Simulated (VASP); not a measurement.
# Sn2Bi3O3 (R-3m) in VASP: single point with PBE

Aim: the single point of Sn2Bi3O3 with PBE.

All numbers are computed with VASP 6.6.1; they aren't measurements. Logs are shortened: lines on timing, memory, paths and dates and some standing lists are left out, and cuts for length are marked.

**1. The cell of the first run**

Symmetry: R-3m, No. 166, trigonal system. The conventional cell has a = 3.524 Å, b = 3.524 Å, c = 46.810 Å, α = 90.00°, β = 90.00°, γ = 120.00°. Sn (site symmetry 3m) has 6 O at 2.26 to 2.53 Å within 3.0 Å. Bi (site symmetry 3m) has 3 O at 3.31 Å and 9 Bi at 3.39 to 3.52 Å and 3 Sn at 4.12 Å within 4.3 Å. Within 4.5 Å of Bi (site symmetry -3m) lie 12 Bi at 3.39 to 3.52 Å. O (site symmetry -3m) has 6 Sn at 2.53 Å and 6 O at 3.21 Å within 3.3 Å. O (site symmetry 3m) has 3 Sn at 2.26 Å within 3.0 Å.

**2. Single point, PBE**

The input, INCAR:

```
PREC     = Accurate       # precision mode
ENCUT    = 520            # plane-wave cutoff, eV
EDIFF    = 1E-7           # SCF threshold, eV
ISMEAR   = 0              # smearing method
SIGMA    = 0.2            # smearing width, eV
LREAL    = False          # projectors in reciprocal space
LASPH    = True           # aspherical terms in the spheres
NELM     = 60             # most SCF steps
ALGO     = Normal         # electronic algorithm
ISIF     = 2              # what is computed and relaxed
LWAVE    = False          # write WAVECAR
LCHARG   = False          # write CHGCAR
GGA      = PE             # functional
NBANDS   = 56             # bands
```

The input, KPOINTS:

```
regular mesh
0
Gamma
  5 5 5
```

The input, POSCAR:

```
Sn2Bi3O3
1.0
    1.7619130541      1.0172409761     15.6032904198
   -1.7619130541      1.0172409761     15.6032904198
    0.0000000000     -2.0344819521     15.6032904198
Sn Bi O
2 3 3
Direct
    0.3655018378      0.3655018378      0.3655018378
    0.6344981622      0.6344981622      0.6344981622
    0.1086831186      0.1086831186      0.1086831186
    0.8913168814      0.8913168814      0.8913168814
    0.5000000000      0.5000000000      0.5000000000
    0.0000000000      0.0000000000      0.0000000000
    0.2803543447      0.2803543447      0.2803543447
    0.7196456553      0.7196456553      0.7196456553
```

Potentials or basis: VASP PAW PBE potentials, release 64 (Sn_d, Bi_d, O).

Run with:

```console
$ cat potpaw_PBE.64/Sn_d/POTCAR potpaw_PBE.64/Bi_d/POTCAR potpaw_PBE.64/O/POTCAR > POTCAR
$ mpirun -np 1 vasp_std > vasp.out
```

OUTCAR:

```text
PREC = Accurate
   ENCUT = 520
   EDIFF = 1E-7
   ISMEAR = 0
   LREAL = False
   LASPH = True
   NELM = 60
   ISIF = 2
   GGA = PE

 ion  position               nearest neighbor table
   1  0.366  0.366  0.366-   8 2.26   8 2.26   8 2.26   6 2.53   6 2.53   6 2.53   2 3.63   2 3.63
                             2 3.63
   2  0.634  0.634  0.634-   7 2.26   7 2.26   7 2.26   6 2.53   6 2.53   6 2.53   1 3.63   1 3.63
                             1 3.63
   3  0.109  0.109  0.109-   5 3.39   5 3.39   5 3.39
   4  0.891  0.891  0.891-   5 3.39   5 3.39   5 3.39
   5  0.500  0.500  0.500-   3 3.39   4 3.39   3 3.39   3 3.39   4 3.39   4 3.39
   6  0.000  0.000  0.000-   2 2.53   1 2.53   2 2.53   2 2.53   1 2.53   1 2.53
   7  0.280  0.280  0.280-   2 2.26   2 2.26   2 2.26
   8  0.720  0.720  0.720-   1 2.26   1 2.26   1 2.26

  LATTYP: Found a trigonal (rhomboedric) cell.
 ALAT       =    15.7353674485
 COS(alpha) =     0.9749247562

  Lattice vectors:

 A1 = (   1.7619130541,   1.0172409761,  15.6032904198)
 A2 = (  -1.7619130541,   1.0172409761,  15.6032904198)
 A3 = (   0.0000000000,  -2.0344819521,  15.6032904198)

Analysis of symmetry for initial positions (statically):
=====================================================================
 Subroutine PRICEL returns:
 Original cell was already a primitive cell.

 Routine SETGRP: Setting up the symmetry group for a
 trigonal (rhombohedral) supercell.

 Subroutine GETGRP returns: Found 12 space group operations
 (whereof 12 operations were pure point group operations)
 out of a pool of 12 trial point group operations.

The static configuration has the point symmetry D_3d.

Analysis of symmetry for dynamics (positions and initial velocities):
=====================================================================
 Subroutine PRICEL returns:
 Original cell was already a primitive cell.

 Routine SETGRP: Setting up the symmetry group for a
 trigonal (rhombohedral) supercell.

 Subroutine GETGRP returns: Found 12 space group operations
 (whereof 12 operations were pure point group operations)
 out of a pool of 12 trial point group operations.

The dynamic configuration has the point symmetry D_3d.

 Subroutine INISYM returns: Found 12 space group operations
 (whereof 12 operations are pure point group operations),
 and found     1 'primitive' translations

----------------------------------------------------------------------------------------

                                     Primitive cell

  volume of cell :     167.7937

  direct lattice vectors                    reciprocal lattice vectors
     1.761913054  1.017240976 15.603290420     0.283782448  0.163841873  0.021363015
    -1.761913054  1.017240976 15.603290420    -0.283782448  0.163841873  0.021363015
     0.000000000 -2.034481952 15.603290420     0.000000000 -0.327683746  0.021363015

  length of vectors
    15.735367448 15.735367448 15.735367448     0.328379378  0.328379378  0.328379378

  position of ions in fractional coordinates (direct lattice)
     0.365501838  0.365501838  0.365501838
     0.634498162  0.634498162  0.634498162
     0.108683119  0.108683119  0.108683119
     0.891316881  0.891316881  0.891316881
     0.500000000  0.500000000  0.500000000
     0.000000000  0.000000000  0.000000000
     0.280354345  0.280354345  0.280354345
     0.719645655  0.719645655  0.719645655

  ion indices of the primitive-cell ions
   primitive index   ion index
                 1           1
                 2           2
                 3           3
                 4           4
                 5           5
                 6           6
                 7           7
                 8           8

----------------------------------------------------------------------------------------

 KPOINTS: regular mesh

Automatic generation of k-mesh.
 Grid dimensions read from file:
 generate k-points for:    5    5    5

 Generating k-lattice:

  Cartesian coordinates                     Fractional coordinates (reciprocal lattice)
     0.056756490  0.032768375  0.004272603     0.200000000  0.000000000  0.000000000
    -0.056756490  0.032768375  0.004272603     0.000000000  0.200000000  0.000000000
     0.000000000 -0.065536749  0.004272603    -0.000000000 -0.000000000  0.200000000

  Length of vectors
     0.065675876  0.065675876  0.065675876

  Shift w.r.t. Gamma in fractional coordinates (k-lattice)
     0.000000000  0.000000000  0.000000000

 Subroutine IBZKPT returns following result:
 ===========================================

 Found     19 irreducible k-points:

 Following reciprocal coordinates:
            Coordinates               Weight
  0.000000  0.000000  0.000000      1.000000
  0.200000  0.000000  0.000000      6.000000
  0.400000  0.000000  0.000000      6.000000
  0.200000  0.200000  0.000000      6.000000
  0.400000  0.200000  0.000000     12.000000
 -0.400000  0.200000  0.000000     12.000000
[... 11 lines left out ...]
  0.400000  0.400000  0.400000      2.000000
 -0.400000  0.400000  0.400000      6.000000
   k-points           NKPTS =     19   k-points in BZ     NKDIM =     19   number of bands    NBANDS=     56
   number of dos      NEDOS =    301   number of ions     NIONS =      8
   total plane-waves  NPLWV = ******
   dimension x,y,z NGX =   120 NGY =  120 NGZ =  120
   dimension x,y,z NGXF=   240 NGYF=  240 NGZF=  240
   ions per type =               2   3   3
   NGX,Y,Z   is equivalent  to a cutoff of  12.68, 12.68, 12.68 a.u.
   NGXF,Y,Z  is equivalent  to a cutoff of  25.36, 25.36, 25.36 a.u.
 SYSTEM =  unknown system
   PREC   = accura    normal or accurate (medium, high low for compatibility)
   ISTART =      0    job   : 0-new  1-cont  2-samecut
   ICHARG =      2    charge: 1-file 2-atom 10-const
   ISPIN  =      1    spin polarized calculation?
   LNONCOLLINEAR =      F non collinear calculations
   LSORBIT =      F    spin-orbit coupling
   LASPH  =      T    aspherical Exc in radial PAW
   ENCUT  =  520.0 eV  38.22 Ry    6.18 a.u.  29.26 29.26 29.26*2*pi/ulx,y,z
   NELM   =     60;   NELMIN=  2; NELMDL= -5     # of ELM steps
   EDIFF  = 0.1E-06   stopping-criterion for ELM
   LREAL  =      F    real-space projection
   EDIFFG = 0.1E-05   stopping-criterion for IOM
   NSW    =      0    number of steps for IOM
   IBRION =     -1    ionic relax: 0-MD 1-quasi-New 2-CG
   NFREE  =      0    steps in history (QN), initial steepest desc. (CG)
   ISIF   =      2    stress and relaxation
   ISYM   =      2    0-nonsym 1-usesym 2-fastsym
   POTIM  = 0.5000    time-step for ionic-motion
   TEBEG  =    0.0;   TEEND  =   0.0 temperature during run
   PSTRESS=    0.0 pullay stress
   NELECT =      91.0000    total number of electrons
   NUPDOWN=      -1.0000    fix difference up-down
   EMIN   =  10.00;   EMAX   =-10.00  energy-range for DOS
   EFERMI =   0.00;   METHOD = LEGACY
   ISMEAR =     0;   SIGMA  =   0.20  broadening in eV -4-tet -1-fermi 0-gaus
   EFERMI_NEDOS =   21; number of points for ismear=-14 and -15
   IALGO  =     38    algorithm
   IMIX   =      4    mixing-type and parameters
     AMIX     =   0.40;   BMIX     =  1.00
     AMIX_MAG =   1.60;   BMIX_MAG =  1.00
  volume/ion in A,a.u.               =      20.97       141.54
  Fermi-wavevector in a.u.,A,eV,Ry     =   1.335047  2.522874 24.250368  1.782352
  Thomas-Fermi vector in A             =   2.463782
   LORBIT       =      0    0 simple, 1 ext, 2 COOP (PROOUT), +10 PAW based schemes
   GGA     = PE    functional components
   LHFCALC =     F    Hartree Fock is set to
   AEXX    =    0.0000 exact exchange contribution
   IVDW    =     0    specifies the selected vdW correction
   LEPSILON=     F    determine dielectric tensor
   LRPA    =     F    only Hartree local field effects (RPA)
 non-spin polarized calculation
 Gauss-broadening in eV      SIGMA  =   0.20
  energy-cutoff  :      520.00
  volume of cell :      167.79
 maximum number of plane-waves:      4582
 NGX is ok and might be reduce to   120
   NGX = 59   NGY = 59   NGZ = 59

 number of electron      90.9999998 magnetization

 Free energy of the ion-electron system (eV)
  ---------------------------------------------------
  ext. energy  EPLUGINS =         0.00000000
  ---------------------------------------------------
  free energy    TOTEN  =       -38.57587365 eV

  energy without entropy =      -38.50502658  energy(sigma->0) =      -38.54045011

 E-fermi :   7.7109     XC(G=0): -10.4555

 val. band max:        7.6959118163   @ k =  -0.2000   0.2000   0.0000
 cond. band min:       7.7147297682   @ k =   0.4000   0.2000   0.0000
 fundamental gap:      0.0188179519
 Fermi energy:         7.7108734819

 k-point     1 :       0.0000    0.0000    0.0000
  band No.  band energies     occupation
      1     -15.6727      2.00000
      2     -15.6727      2.00000
      3     -15.6693      2.00000
      4     -15.6108      2.00000
      5     -15.6108      2.00000
      6     -15.5760      2.00000
[... 48 lines left out ...]
     55      13.3901      0.00000
     56      14.6918      0.00000

 k-point     2 :       0.2000    0.0000    0.0000
  band No.  band energies     occupation
      1     -15.6920      2.00000
      2     -15.6459      2.00000
      3     -15.6355      2.00000
      4     -15.6333      2.00000
      5     -15.6093      2.00000
      6     -15.5593      2.00000
[... 48 lines left out ...]
     55      13.3872      0.00000
     56      13.7863      0.00000

 k-point     3 :       0.4000    0.0000    0.0000
  band No.  band energies     occupation
      1     -15.7221      2.00000
      2     -15.6686      2.00000
      3     -15.6335      2.00000
      4     -15.6213      2.00000
      5     -15.5721      2.00000
      6     -15.5600      2.00000
[... 877 lines left out ...]
 k-point    18 :       0.4000    0.4000    0.4000
  band No.  band energies     occupation
      1     -15.6727      2.00000
      2     -15.6727      2.00000
      3     -15.6694      2.00000
      4     -15.6108      2.00000
      5     -15.6108      2.00000
      6     -15.5760      2.00000
[... 48 lines left out ...]
     55      13.4066      0.00000
     56      14.6932      0.00000

 k-point    19 :      -0.4000    0.4000    0.4000
  band No.  band energies     occupation
      1     -15.6920      2.00000
      2     -15.6459      2.00000
      3     -15.6355      2.00000
      4     -15.6333      2.00000
      5     -15.6093      2.00000
      6     -15.5593      2.00000
[... 48 lines left out ...]
     55      13.3784      0.00000
     56      13.7939      0.00000

------------------------ aborting loop because EDIFF is reached ----------------------------------------

  FORCE on cell =-STRESS in cart. coord.  units (eV):
  Direction    XX          YY          ZZ          XY          YZ          ZX
  --------------------------------------------------------------------------------------
  -------------------------------------------------------------------------------------
  Total       -0.0423012     -0.0423012      0.6860812      0.0000000      0.0000000      0.0000000
  in kB       -0.4039123     -0.4039123      6.5510415      0.0000000      0.0000000      0.0000000
  external PRESSURE =       1.9144056 kB  Pullay stress =       0.0000000 kB

 VOLUME and BASIS-vectors are now :
 -----------------------------------------------------------------------------
  energy-cutoff  :      520.00
  volume of cell :      167.79
      direct lattice vectors                 reciprocal lattice vectors
     1.761913054  1.017240976 15.603290420     0.283782448  0.163841873  0.021363015
    -1.761913054  1.017240976 15.603290420    -0.283782448  0.163841873  0.021363015
     0.000000000 -2.034481952 15.603290420     0.000000000 -0.327683746  0.021363015

 POSITION                                       TOTAL-FORCE (eV/Angst)
 -----------------------------------------------------------------------------------
      0.00000      0.00000     17.10909         0.000000      0.000000      0.055995
      0.00000      0.00000     29.70078         0.000000     -0.000000     -0.055995
      0.00000      0.00000      5.08744         0.000000     -0.000000     -0.038983
      0.00000      0.00000     41.72243         0.000000      0.000000      0.038983
      0.00000      0.00000     23.40494        -0.000000     -0.000000      0.000000
      0.00000      0.00000      0.00000         0.000000     -0.000000      0.000000
      0.00000      0.00000     13.12335         0.000000      0.000000      0.018813
      0.00000      0.00000     33.68652         0.000000     -0.000000     -0.018813
 -----------------------------------------------------------------------------------
    total drift:                               -0.000000     -0.000000      0.000000

  FREE ENERGIE OF THE ION-ELECTRON SYSTEM (eV)
  ---------------------------------------------------
  free  energy   TOTEN  =       -38.5758736462 eV

  energy  without entropy=      -38.5050265780  energy(sigma->0) =      -38.54045011
```

Run time: 62 min. Hardware: 1 thread of Intel Xeon 6975P-C (Granite Rapids), shared host; peak memory 2.6 GiB.

Results:

```
Free energy            : -38.5759 eV
Pressure               : 0.2 GPa
Largest force          : 0.056 eV/Å
Band gap on the k mesh : zero (an odd number of electrons rules out a gap without spin polarisation)
```

Forces on the atoms (eV/Å):
```
Sn   0.000  0.000  0.056
Sn   0.000  0.000 -0.056
Bi   0.000  0.000 -0.039
Bi   0.000  0.000  0.039
Bi   0.000  0.000  0.000
O    0.000  0.000  0.000
O    0.000  0.000  0.019
O    0.000  0.000 -0.019
```

Caveat: the k points lie up to 0.41 Å⁻¹ apart, too coarse for converged energies and pressures of a metal; spin-orbit coupling is left out, which moves the levels of the heavy elements; an odd number of electrons without spin polarisation forces a metal; a magnetic or distorted state may lie lower.
